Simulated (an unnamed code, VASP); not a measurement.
**Two plane-wave programs on Rb4NCl**

The input INCAR:

```
SYSTEM = Rb4NCl
ALGO = Normal ; EDIFF = 1E-6
ENCUT = 520 ; GGA = PE
ISIF = 2 ; ISMEAR = 0
LASPH = .TRUE. ; LCHARG = .TRUE.
LELF = .TRUE. ; LREAL = .FALSE.
LVHAR = .TRUE. ; LWAVE = .FALSE.
NBANDS = 33 ; NELM = 60
PREC = Accurate ; SIGMA = 0.1
```

File KPOINTS:

```
k-points
0
G
  4 4 4
  0 0 0
```

File POSCAR:

```
Rb4NCl
1.0
    6.7687697500      0.0000000000      0.0000000000
    0.0000000000      6.7687697500      0.0000000000
    0.0000000000      0.0000000000      6.7687697500
Rb N Cl
4 1 1
Direct
    0.2500000000      0.2500000000      0.2500000000
    0.7500000000      0.7500000000      0.2500000000
    0.7500000000      0.2500000000      0.7500000000
    0.2500000000      0.7500000000      0.7500000000
    0.5000000000      0.5000000000      0.5000000000
    0.0000000000      0.0000000000      0.0000000000
```

Input for the unnamed code:

```yaml
crystal:
  lattice:
    - [6.76876975, 0.0, 0.0]
    - [0.0, 6.76876975, 0.0]
    - [0.0, 0.0, 6.76876975]
  atoms:
    - { symbol: Rb, position: [0.25, 0.25, 0.25] }
    - { symbol: Rb, position: [0.75, 0.75, 0.25] }
    - { symbol: Rb, position: [0.75, 0.25, 0.75] }
    - { symbol: Rb, position: [0.25, 0.75, 0.75] }
    - { symbol: "N", position: [0.5, 0.5, 0.5] }
    - { symbol: Cl, position: [0.0, 0.0, 0.0] }
basis:
  ecutwfc: 420
kpoints:
  mp_grid: { grid: [4, 4, 4] }
hamiltonian:
  xc: pbe
scf:
  occupations: { method: gaussian, width: 0.1 }
  lower_state_search: "off"
output:
  forces: true
  stress: true
  eigenvalues: true
```

Alike in both runs: task single point; functional PBE; k mesh 4 × 4 × 4; occupations gaussian, width 0.1 eV; no spin polarisation.

|  | VASP | unnamed code |
| --- | --- | --- |
| version | VASP 6.6.1 | unnamed code |
| potentials or method | VASP PAW PBE potentials, release 64 (Rb_sv, N, Cl) | scalar-relativistic, plane waves, PAW |
| plane-wave cutoff (eV) | 520 | 420 |
| valence electrons in the cell | 48 | 48 |

|  | VASP | unnamed code | unnamed code less VASP |
| --- | --- | --- | --- |
| gap on the k mesh at the Fermi level (eV) | none | none | - |
| pressure (GPa) | 0.8 | 0.8 | -0.03 |

A gap of «none» marks a metal or a gap that the smearing closes.

Run times:

- unnamed code: 5.9 s of wall time on 1 thread of an Arm Neoverse V2, started by `dft run input.yaml --threads 1 --pin off --max-ram 2048MiB --backend cpu --events-out ev --progress --plain --runs-dir out`.

Each run was timed once on a host shared with other jobs, which can slow it. A run may also have computed things that aren't shown. The unnamed code was a development build. These times show the scale of the cost.
